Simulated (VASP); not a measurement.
# TiS2 (v_r1.a): single point with PBE+D3(BJ)

The system is TiS2 (v_r1.a), a slab with vacuum.

```xyz
3
Lattice="3.3300 0.0000 0.0000 -1.6650 2.8839 0.0000 0.0000 0.0000 25.6600" Properties=species:S:1:pos:R:3 pbc="T T T"
S     0.0000    1.9226    7.7417
S     1.6650    0.9613   10.6334
Ti    0.0000    0.0000    9.1887
```

* Program: VASP 6.6.1
* Task: single point
* Functional: PBE
* Dispersion: D3(BJ)
* Potentials or basis: VASP PAW PBE potentials, release 64 (S, Ti_sv)
* Cutoff: 400 eV
* k mesh: 12 × 12 × 1
* Occupations: gaussian, width 0.04 eV
* Spin: no spin polarisation
* Dipole correction: yes
* Further INCAR settings: ALGO = Normal; EDIFF = 1e-06; NBANDS = 19; NELMDL = -8

| Item | Value |
| --- | --- |
| Largest force | 0.048 eV/Å |
| Band gap on the k mesh | zero (band 12 reaches -2.91 eV, above the bottom of band 13 at -3.13 eV) |
| Dispersion energy per atom | -0.284 eV |

Forces in eV/Å, atoms in the order of the input:
```
S    0.000  0.000 -0.030
S    0.000  0.000  0.048
Ti   0.000  0.000 -0.018
```

Levels at points of the mesh, in eV from the Fermi level:
| k point | band 10 | band 11 | band 12 | band 13 | band 14 | band 15 |
| --- | --- | --- | --- | --- | --- | --- |
| (0.00, 0.00, 0.00) | -1.59 | 0.22 | 0.22 | 0.56 | 0.56 | 1.04 |
| (0.50, 0.00, 0.00) | -2.68 | -2.01 | -1.23 | 0.00 | 1.72 | 2.17 |

Run time: 100 s on 1 thread of Intel(R) Xeon(R) Platinum 8375C CPU @ 2.90GHz (Ice Lake) (shared host), peak memory 0.32 GiB.
